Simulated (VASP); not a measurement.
# TePb (Pm-3m) in VASP: notebook

Aim: see how the results for TePb move with the level of theory and the settings. Levels: HSE06, PBEsol-based global hybrid with 25 % exact exchange. Tasks: single point.

Everything below comes from runs of VASP 6.6.1. Logs are shortened: lines on timing, memory, paths and dates and some standing lists are left out, and cuts for length are marked.

**1. The cell of the first run**

The structure is cubic, space group Pm-3m (No. 221). Conventional cell: a = 4.002 Å, b = 4.002 Å, c = 4.002 Å, α = 90.00°, β = 90.00°, γ = 90.00°. Within 4.6 Å of Pb (site symmetry m-3m) lie 8 Te at 3.47 Å and 6 Pb at 4.00 Å. Within 4.6 Å of Te (site symmetry m-3m) lie 8 Pb at 3.47 Å and 6 Te at 4.00 Å.

**2. Single point, HSE06**

Contents of POSCAR:

```
TePb
1.0
    4.0022870000      0.0000000000      0.0000000000
    0.0000000000      4.0022870000      0.0000000000
    0.0000000000      0.0000000000      4.0022870000
Pb Te
1 1
Direct
    0.0000000000      0.0000000000      0.0000000000
    0.5000000000      0.5000000000      0.5000000000
```

Contents of INCAR.step1:

```
SYSTEM = TePb
PREC = Accurate ; ENCUT = 520
EDIFF = 1E-5 ; ISMEAR = -1
SIGMA = 0.05 ; LREAL = .False.
LASPH = .True. ; NELM = 60
ALGO = Normal ; ISIF = 2
LWAVE = .True. ; NBANDS = 17
GGA = PE
```

Contents of INCAR.step2:

```
SYSTEM = TePb
PREC = Accurate ; ENCUT = 520
EDIFF = 1E-7 ; ISMEAR = -1
SIGMA = 0.05 ; LREAL = .False.
LASPH = .True. ; NELM = 60
ALGO = Normal ; ISIF = 2
LWAVE = .False. ; LCHARG = .True.
GGA = PE ; LHFCALC = .True.
HFSCREEN = 0.2079 ; PRECFOCK = Normal
LELF = .True. ; LVHAR = .True.
NBANDS = 17 ; ISTART = 1
```

Contents of KPOINTS:

```
regular mesh
0
Gamma
  4 4 4
  0 0 0
```

Potentials or basis: VASP PAW PBE potentials, release 64 (Pb_d, Te).

Started as:

```console
cat potpaw_PBE.64/Pb_d/POTCAR potpaw_PBE.64/Te/POTCAR > POTCAR
cp INCAR.step1 INCAR
mpirun -np 1 vasp_std > vasp.out
cp INCAR.step2 INCAR
mpirun -np 1 vasp_std > vasp.out
```

OUTCAR:

```text
SYSTEM = TePb
   PREC = Accurate
   ENCUT = 520
   EDIFF = 1E-7
   ISMEAR = -1
   LREAL = .False.
   LASPH = .True.
   NELM = 60
   ISIF = 2
   GGA = PE
   LHFCALC = .True.
   HFSCREEN = 0.2079
   PRECFOCK = Normal
   ISTART = 1

 ion  position               nearest neighbor table
   1  0.000  0.000  0.000-   2 3.47   2 3.47   2 3.47   2 3.47   2 3.47   2 3.47   2 3.47   2 3.47

   2  0.500  0.500  0.500-   1 3.47   1 3.47   1 3.47   1 3.47   1 3.47   1 3.47   1 3.47   1 3.47

  LATTYP: Found a simple cubic cell.
 ALAT       =     4.0022870000

  Lattice vectors:

 A1 = (   4.0022870000,   0.0000000000,   0.0000000000)
 A2 = (   0.0000000000,   4.0022870000,   0.0000000000)
 A3 = (   0.0000000000,   0.0000000000,   4.0022870000)

Analysis of symmetry for initial positions (statically):
=====================================================================
 Subroutine PRICEL returns:
 Original cell was already a primitive cell.

 Routine SETGRP: Setting up the symmetry group for a
 simple cubic supercell.

 Subroutine GETGRP returns: Found 48 space group operations
 (whereof 48 operations were pure point group operations)
 out of a pool of 48 trial point group operations.

The static configuration has the point symmetry O_h .

Analysis of symmetry for dynamics (positions and initial velocities):
=====================================================================
 Subroutine PRICEL returns:
 Original cell was already a primitive cell.

 Routine SETGRP: Setting up the symmetry group for a
 simple cubic supercell.

 Subroutine GETGRP returns: Found 48 space group operations
 (whereof 48 operations were pure point group operations)
 out of a pool of 48 trial point group operations.

The dynamic configuration has the point symmetry O_h .

 Subroutine INISYM returns: Found 48 space group operations
 (whereof 48 operations are pure point group operations),
 and found     1 'primitive' translations

----------------------------------------------------------------------------------------

                                     Primitive cell

  volume of cell :      64.1098

  direct lattice vectors                    reciprocal lattice vectors
     4.002287000  0.000000000  0.000000000     0.249857144  0.000000000  0.000000000
     0.000000000  4.002287000  0.000000000     0.000000000  0.249857144  0.000000000
     0.000000000  0.000000000  4.002287000     0.000000000  0.000000000  0.249857144

  length of vectors
     4.002287000  4.002287000  4.002287000     0.249857144  0.249857144  0.249857144

  position of ions in fractional coordinates (direct lattice)
     0.000000000  0.000000000  0.000000000
     0.500000000  0.500000000  0.500000000

  ion indices of the primitive-cell ions
   primitive index   ion index
                 1           1
                 2           2

----------------------------------------------------------------------------------------

 KPOINTS: regular mesh

Automatic generation of k-mesh.
 Grid dimensions read from file:
 generate k-points for:    4    4    4

 Generating k-lattice:

  Cartesian coordinates                     Fractional coordinates (reciprocal lattice)
     0.062464286  0.000000000  0.000000000     0.250000000  0.000000000  0.000000000
     0.000000000  0.062464286  0.000000000     0.000000000  0.250000000  0.000000000
     0.000000000  0.000000000  0.062464286     0.000000000  0.000000000  0.250000000

  Length of vectors
     0.062464286  0.062464286  0.062464286

  Shift w.r.t. Gamma in fractional coordinates (k-lattice)
     0.000000000  0.000000000  0.000000000

 Subroutine IBZKPT returns following result:
 ===========================================

 Found     10 irreducible k-points:

 Following reciprocal coordinates:
            Coordinates               Weight
  0.000000  0.000000  0.000000      1.000000
  0.250000  0.000000  0.000000      6.000000
  0.500000  0.000000  0.000000      3.000000
  0.250000  0.250000  0.000000     12.000000
  0.500000  0.250000  0.000000     12.000000
  0.500000  0.500000  0.000000      3.000000
  0.250000  0.250000  0.250000      8.000000
  0.500000  0.250000  0.250000     12.000000
  0.500000  0.500000  0.250000      6.000000
  0.500000  0.500000  0.500000      1.000000
   k-points           NKPTS =     10   k-points in BZ     NKDIM =     64   number of bands    NBANDS=     17
   number of dos      NEDOS =    301   number of ions     NIONS =      2
   total plane-waves  NPLWV =  27000
   dimension x,y,z NGX =    30 NGY =   30 NGZ =   30
   dimension x,y,z NGXF=    60 NGYF=   60 NGZF=   60
   ions per type =               1   1
   NGX,Y,Z   is equivalent  to a cutoff of  12.46, 12.46, 12.46 a.u.
   NGXF,Y,Z  is equivalent  to a cutoff of  24.92, 24.92, 24.92 a.u.
 SYSTEM =  TePb
   PREC   = accura    normal or accurate (medium, high low for compatibility)
   ISTART =      1    job   : 0-new  1-cont  2-samecut
   ICHARG =      0    charge: 1-file 2-atom 10-const
   ISPIN  =      1    spin polarized calculation?
   LNONCOLLINEAR =      F non collinear calculations
   LSORBIT =      F    spin-orbit coupling
   LASPH  =      T    aspherical Exc in radial PAW
   ENCUT  =  520.0 eV  38.22 Ry    6.18 a.u.   7.44  7.44  7.44*2*pi/ulx,y,z
   NELM   =     60;   NELMIN=  2; NELMDL=  0     # of ELM steps
   EDIFF  = 0.1E-06   stopping-criterion for ELM
   LREAL  =      F    real-space projection
   EDIFFG = 0.1E-05   stopping-criterion for IOM
   NSW    =      0    number of steps for IOM
   IBRION =     -1    ionic relax: 0-MD 1-quasi-New 2-CG
   NFREE  =      0    steps in history (QN), initial steepest desc. (CG)
   ISIF   =      2    stress and relaxation
   ISYM   =      3    0-nonsym 1-usesym 2-fastsym
   POTIM  = 0.5000    time-step for ionic-motion
   TEBEG  =    0.0;   TEEND  =   0.0 temperature during run
   PSTRESS=    0.0 pullay stress
   NELECT =      20.0000    total number of electrons
   NUPDOWN=      -1.0000    fix difference up-down
   EMIN   =  10.00;   EMAX   =-10.00  energy-range for DOS
   EFERMI =   0.00;   METHOD = LEGACY
   ISMEAR =    -1;   SIGMA  =   0.05  broadening in eV -4-tet -1-fermi 0-gaus
   EFERMI_NEDOS =   21; number of points for ismear=-14 and -15
   IALGO  =     38    algorithm
   IMIX   =      1    mixing-type and parameters
     AMIX     =   0.40;   BMIX     =  1.00
     AMIX_MAG =   1.60;   BMIX_MAG =  1.00
  volume/ion in A,a.u.               =      32.05       216.32
  Fermi-wavevector in a.u.,A,eV,Ry     =   1.110307  2.098177 16.773027  1.232783
  Thomas-Fermi vector in A             =   2.246857
   LORBIT       =      0    0 simple, 1 ext, 2 COOP (PROOUT), +10 PAW based schemes
   GGA     = PE    functional components
   LHFCALC =     T    Hartree Fock is set to
   PRECFOCK=normal    Normal, Fast or Accurate (Low or Medium for compatibility)
   ENCUT4O =  -1.0   cutoff for four orbital integrals eV
   NKREDX  =     1    reduce k-point grid by
   NKREDY  =     1    reduce k-point grid by
   NKREDZ  =     1    reduce k-point grid by
   AEXX    =    0.2500 exact exchange contribution
   HFSCREEN=    0.2079 screening length (either q_TF or 0.3 A-1)
   HFSCREENC=   0.2079 screening length for correlation (either q_TF or 0.3 A-1)
   ENCUTFOCK=  -1.0 apply spherical cutoff to Coloumb kernel
   IVDW    =     0    specifies the selected vdW correction
   LEPSILON=     F    determine dielectric tensor
   LRPA    =     F    only Hartree local field effects (RPA)
 non-spin polarized calculation
  energy-cutoff  :      520.00
  volume of cell :       64.11
 maximum number of plane-waves:      1750
 NGX is ok and might be reduce to    30

 number of electron      20.0000009 magnetization

 Free energy of the ion-electron system (eV)
  ---------------------------------------------------
  ext. energy  EPLUGINS =         0.00000000
  ---------------------------------------------------
  free energy    TOTEN  =        -8.33373580 eV

  energy without entropy =       -8.32790658  energy(sigma->0) =       -8.33082119

 E-fermi :   6.3306     XC(G=0):  -8.0424

 val. band max:        6.1710503840   @ k =   0.5000   0.2500   0.0000
 cond. band min:       6.4265838689   @ k =   0.5000   0.5000   0.0000
 fundamental gap:      0.2555334848
 Fermi energy:         6.3305636669

 k-point     1 :       0.0000    0.0000    0.0000
  band No.  band energies     occupation
      1     -13.0129      2.00000
      2     -13.0129      2.00000
      3     -12.9313      2.00000
      4     -12.9313      2.00000
      5     -12.9313      2.00000
      6      -7.2300      2.00000
[... 9 lines left out ...]
     16      16.8074      0.00000
     17      18.0637      0.00000

 k-point     2 :       0.2500    0.0000    0.0000
  band No.  band energies     occupation
      1     -13.0110      2.00000
      2     -12.9786      2.00000
      3     -12.9447      2.00000
      4     -12.9447      2.00000
      5     -12.9303      2.00000
      6      -6.6845      2.00000
[... 9 lines left out ...]
     16      15.6196      0.00000
     17      17.5074      0.00000

 k-point     3 :       0.5000    0.0000    0.0000
  band No.  band energies     occupation
      1     -13.0091      2.00000
      2     -12.9581      2.00000
      3     -12.9581      2.00000
      4     -12.9444      2.00000
      5     -12.9292      2.00000
      6      -5.6847      2.00000
[... 9 lines left out ...]
     16      18.5694      0.00000
     17      19.0822      0.00000

 k-point     4 :       0.2500    0.2500    0.0000
  band No.  band energies     occupation
      1     -12.9935      2.00000
      2     -12.9631      2.00000
      3     -12.9590      2.00000
      4     -12.9437      2.00000
      5     -12.9413      2.00000
      6      -6.1698      2.00000
[... 9 lines left out ...]
     16      14.8379      0.00000
     17      15.4229      0.00000
[... 63 lines left out ...]
      1     -12.9782      2.00000
      2     -12.9726      2.00000
      3     -12.9559      2.00000
      4     -12.9550      2.00000
      5     -12.9212      2.00000
      6      -5.0065      2.00000
[... 9 lines left out ...]
     16      15.6937      0.00000
     17      17.8781      0.00000

 k-point     9 :       0.5000    0.5000    0.2500
  band No.  band energies     occupation
      1     -12.9958      2.00000
      2     -12.9695      2.00000
      3     -12.9695      2.00000
      4     -12.9377      2.00000
      5     -12.9010      2.00000
      6      -4.6396      2.00000
[... 9 lines left out ...]
     16      17.7772      0.00000
     17      18.0435      0.00000

 k-point    10 :       0.5000    0.5000    0.5000
  band No.  band energies     occupation
      1     -12.9875      2.00000
      2     -12.9875      2.00000
      3     -12.9875      2.00000
      4     -12.9001      2.00000
      5     -12.9001      2.00000
      6      -4.4036      2.00000
[... 9 lines left out ...]
     16      20.8730      0.00000
     17      22.1886      0.00000

------------------------ aborting loop because EDIFF is reached ----------------------------------------

  FORCE on cell =-STRESS in cart. coord.  units (eV):
  Direction    XX          YY          ZZ          XY          YZ          ZX
  --------------------------------------------------------------------------------------
  -------------------------------------------------------------------------------------
  Total       -0.2027787     -0.2027787     -0.2027787      0.0000000      0.0000000     -0.0000000
  in kB       -5.0676688     -5.0676688     -5.0676688      0.0000000      0.0000000     -0.0000000
  external PRESSURE =      -5.0676688 kB  Pullay stress =       0.0000000 kB

 VOLUME and BASIS-vectors are now :
 -----------------------------------------------------------------------------
  energy-cutoff  :      520.00
  volume of cell :       64.11
      direct lattice vectors                 reciprocal lattice vectors
     4.002287000  0.000000000  0.000000000     0.249857144  0.000000000  0.000000000
     0.000000000  4.002287000  0.000000000     0.000000000  0.249857144  0.000000000
     0.000000000  0.000000000  4.002287000     0.000000000  0.000000000  0.249857144

 POSITION                                       TOTAL-FORCE (eV/Angst)
 -----------------------------------------------------------------------------------
      0.00000      0.00000      0.00000         0.000000      0.000000      0.000000
      2.00114      2.00114      2.00114         0.000000      0.000000      0.000000
 -----------------------------------------------------------------------------------
    total drift:                               -0.000001     -0.000001     -0.000002

  FREE ENERGIE OF THE ION-ELECTRON SYSTEM (eV)
  ---------------------------------------------------
  free  energy   TOTEN  =        -8.3337357989 eV

  energy  without entropy=       -8.3279065784  energy(sigma->0) =       -8.33082119
```

It took 5.1 min on 1 thread of Intel Xeon 6975P-C (Granite Rapids), shared host; peak memory 0.28 GiB.

Results:

- Free energy: -8.3337 eV
- Pressure: -0.5 GPa
- Band gap on the k mesh: zero (bands 10 and 11 overlap by 1.19 eV)

Levels at points of the mesh, in eV from the Fermi level:
| k point | band 7 | band 8 | band 9 | band 10 | band 11 | band 12 | band 13 | band 14 |
| --- | --- | --- | --- | --- | --- | --- | --- | --- |
| (0.00, 0.00, 0.00) | -7.42 | -1.97 | -1.97 | -1.97 | 4.32 | 4.32 | 5.82 | 5.82 |
| (0.50, 0.00, 0.00) | -10.16 | -0.97 | -0.38 | -0.38 | 0.31 | 2.56 | 2.56 | 5.78 |
| (0.50, 0.50, 0.00) | -8.80 | -5.08 | -5.08 | 0.10 | 3.90 | 4.18 | 4.18 | 6.44 |
| (0.50, 0.50, 0.50) | -7.97 | -2.94 | -2.94 | -2.94 | -1.10 | -1.10 | -1.10 | 14.54 |

Caveat: the k points lie up to 0.39 Å⁻¹ apart, too coarse for converged energies and pressures of a metal; the PAW data sets were made with another functional, which shifts forces and pressure a little; spin-orbit coupling is left out, which moves the levels of the heavy elements.

(Continued in part 2 of 2.)

The gap in the log of VASP goes by the Fermi energy; the results here count the filled bands.